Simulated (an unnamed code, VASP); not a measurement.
# Ga in VASP and in the unnamed code

```
CELL_PARAMETERS angstrom
-1.40400 1.40400 2.20671
1.40400 -1.40400 2.20671
1.40400 1.40400 -2.20671
ATOMIC_POSITIONS crystal
Ga 0.00000 0.00000 0.00000
```

Change from the starting cell: strain -0.0100 x Voigt [0, 0, 1, 0, 0, 0], atoms carried along.

Alike in both runs: task single point; functional PBEsol; k mesh 24 × 24 × 24; occupations gaussian, width 0.15 eV; no spin polarisation.

|  | VASP | unnamed code |
| --- | --- | --- |
| version | VASP 6.6.1 | unnamed code |
| potentials or method | VASP PAW PBE potentials, release 64 (Ga_d) | scalar-relativistic, plane waves, PAW |
| plane-wave cutoff (eV) | 520 | 420 |
| valence electrons in the cell | 13 | 13 |

```tsv
	VASP	unnamed code	unnamed code less VASP
gap on the k mesh at the Fermi level (eV)	none	none	-
pressure (GPa)	1.2	1.1	-0.10
traceless stress, the component that is largest in VASP (GPa)	-0.18	-0.17	+0.006
```

VASP's potentials were made for PBE, not for PBEsol. A gap of «none» marks a metal or a gap that the smearing closes.

Time and hardware:

|  | VASP | unnamed code |
| --- | --- | --- |
| wall time | not given | 8.9 s |
| run on | 1 core | 1 thread |
| processor | Intel Xeon Platinum 8259CL (Skylake/Cascade Lake) | Arm Neoverse V2 |
| launch command | `mpirun -np 1 vasp_std > vasp.out` | `dft run input.yaml --threads 1 --pin off --max-ram 2560MiB --backend cpu --events-out ev --progress --plain --runs-dir out` |

Each run was timed once on a host shared with other jobs, which can slow it. A time includes anything else that the run computed. The unnamed code was a development build. These times show the scale of the cost.
